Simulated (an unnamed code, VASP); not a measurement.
## InAs: VASP beside the unnamed code

```xyz
2
Lattice="-0.0806 3.0504 3.0504 3.0504 -0.0806 3.0504 3.0504 3.0504 -0.0806" Properties=species:S:1:pos:R:3 pbc="T T T"
In   -0.0129   -0.0129   -0.0129
As    1.5180    1.5180    1.5180
```

Change from the starting cell: epitaxial_111 strain +2.5%.

Alike in both runs: task single point; functional r2SCAN; k mesh 8 × 8 × 8; occupations fermi-dirac, width 0.02 eV; no spin polarisation.

|  | VASP | unnamed code |
| --- | --- | --- |
| version | VASP 6.6.1 | unnamed code |
| potentials or method | VASP PAW PBE potentials, release 64 (In_d, As_d) | plane waves, PAW |
| plane-wave cutoff (eV) | 560 | 500 |
| valence electrons in the cell | 28 | 28 |

```tsv
	VASP	unnamed code	unnamed code less VASP
pressure (GPa)	-1.8	-1.8	+0.01
traceless stress, the component that is largest in VASP (GPa)	0.91	0.91	-0.005
rms of the force components (eV/Å)	0.005	0.005	0.0000
```

VASP's potentials were made for PBE, not for r2SCAN. Atom by atom the forces differ by 0.000 eV/Å (rms over components). With one functional, cell and mesh, what is left measures potentials, basis and numerics.

Cost of the runs:

|  | VASP | unnamed code |
| --- | --- | --- |
| wall time | not given | 17 s |
| run on | 1 core | 2 threads |
| processor | AMD EPYC 7R43 (Zen 3) | Arm Neoverse N1 |
| launch command | `mpirun -np 1 vasp_std > vasp.out` | `dft run input.yaml --threads 2 --pin off --max-ram 2211MiB --backend cpu --events-out ev --progress --plain --runs-dir out` |

Each run was timed once on a host shared with other jobs, which can slow it. A time includes anything else that the run computed. The unnamed code was a development build. These times show the scale of the cost.
